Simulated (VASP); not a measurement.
GaBiSe3:

```
CELL_PARAMETERS angstrom
4.67757 0.00000 0.00000
0.00000 4.67757 0.00000
0.00000 0.00000 5.74878
ATOMIC_POSITIONS crystal
Ga 0.00000 0.00000 0.00000
Bi 0.50000 0.50000 0.57080
Se 0.50000 0.00000 0.88060
Se 0.00000 0.50000 0.88060
Se 0.00000 0.00000 0.35800
```

The cell was generated, and may not be a known phase.

```yaml
Program: VASP 6.6.1
Task: relaxation of cell and atoms
Functional: PBE
Potentials_or_basis: VASP PAW PBE potentials, release 64 (Ga_d, Bi_d, Se)
Cutoff: 500 eV
k_mesh: 3 × 3 × 2
Occupations: gaussian, width 0.15 eV
Spin: no spin polarisation
```

At the start: pressure 10.3 GPa; volume 25.16 Å³/atom.

Q: How do energy, volume and symmetry change on relaxing?

A: Over 14 steps the energy falls by 266.3 meV/atom and the volume is 28.41 Å³/atom (+12.9 %); space group P4mm (No. 99, to 0.1 Å) before and after.

The path:
| step | energy change (eV) | largest force (eV/Å) | pressure (GPa) | volume (Å³) |
| --- | --- | --- | --- | --- |
| 1 | 0.0000 | 6.3236 | 10.32 | 125.78 |
| 2 | -0.3997 | 1.8200 | -4.28 | 157.28 |
| 3 | -0.9664 | 1.5546 | 0.09 | 139.77 |
| 4 | -0.9691 | 1.4957 | 0.31 | 139.23 |
| 5 | -0.9701 | 1.4209 | 0.59 | 138.60 |
| 6 | -1.1459 | 0.9870 | -0.47 | 141.75 |
| 7 | -1.2656 | 0.3963 | -1.73 | 147.45 |
| 8 | -1.3076 | 0.3885 | 0.89 | 141.17 |
| 9 | -1.3144 | 0.1933 | 0.12 | 142.81 |
| 10 | -1.3221 | 0.2221 | -0.07 | 142.86 |
| 11 | -1.3222 | 0.2453 | -0.08 | 142.86 |
| 12 | -1.3283 | 0.1769 | -0.07 | 142.53 |
| 13 | -1.3310 | 0.0997 | -0.03 | 142.18 |
| 14 | -1.3313 | 0.0623 | 0.07 | 142.05 |

Final structure:
```xyz
5
Lattice="4.7898 0.0000 0.0000 0.0000 4.7898 0.0000 0.0000 0.0000 6.1916" Properties=species:S:1:pos:R:3 pbc="T T T"
Ga    0.0000    0.0000    0.1095
Bi    2.3949    2.3949    3.5928
Se    2.3949    0.0000    5.2475
Se    0.0000    2.3949    5.2475
Se    0.0000    0.0000    2.4581
```

Caveat: the k points lie up to 0.51 Å⁻¹ apart in the final cell, too coarse for converged energies and pressures of a metal; the relaxation stopped at a loose force limit of 0.08 eV/Å, so its end isn't a converged minimum.

Timing: the PBE cell relaxation behind this (5 atoms in its input) took 4.7 min of wall time on one MPI rank of Intel Xeon 8481C. Launch command: `mpirun -np 1 vasp_std > vasp.out`. The host was shared, so the time is rough.
